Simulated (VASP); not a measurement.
Write the native input for VASP 6.6.1 that does the following.

```
Task                   : single point
Functional             : LDA
Potentials or basis    : VASP PAW LDA potentials, release 64 (Hf_pv, O)
Cutoff                 : 600 eV
k mesh                 : 8 × 8 × 8
Occupations            : gaussian, width 0.02 eV
Spin                   : no spin polarisation
Dipole correction      : no
Further INCAR settings : ALGO = Normal; EDIFF = 1e-06; NBANDS = 18
```

The structure of HfO2 lies in POSCAR:

```
HfO2
1.0
    0.0000000000      2.5008846591      2.5008846591
    2.5008846591      0.0000000000      2.5008846591
    2.5008846591      2.5008846591      0.0000000000
Hf O
1 2
Direct
    0.0000000000      0.0000000000      0.0000000000
    0.2500000000      0.2500000000      0.2500000000
    0.7500000000      0.7500000000      0.7500000000
```

The input as run:

INCAR

```
SYSTEM = HfO2
PREC     = Accurate       ! precision mode
ENCUT    = 600            ! plane-wave cutoff, eV
EDIFF    = 1E-6           ! SCF threshold, eV
ISMEAR   = 0              ! smearing method
SIGMA    = 0.02           ! smearing width, eV
LREAL    = .False.        ! projectors in reciprocal space
LASPH    = .True.         ! aspherical terms in the spheres
NELM     = 120            ! most SCF steps
ALGO     = Normal         ! electronic algorithm
ISIF     = 2              ! what is computed and relaxed
LWAVE    = .False.        ! write WAVECAR
LCHARG   = .False.        ! write CHGCAR
GGA      = CA             ! functional
NBANDS   = 18             ! bands
GGA_COMPAT= .False.
```

KPOINTS

```
Automatic mesh
0
Gamma
  8 8 8
  0 0 0
```

Potentials or basis: VASP PAW LDA potentials, release 64 (Hf_pv, O).

Command:

```bash
$ cat potpaw_LDA.64/Hf_pv/POTCAR potpaw_LDA.64/O/POTCAR > POTCAR
$ mpirun -np 1 vasp_std > vasp.out
```

Results of the run:

```
Pressure               : -3.6 GPa
Band gap on the k mesh : 3.70 eV
```

Caveat: the cell stands under tension; spin-orbit coupling is left out, which moves the levels of the heavy elements.

Wall time 9.7 s on 1 thread of Intel Xeon 8481C, with other jobs on the host, peak memory 0.15 GiB.
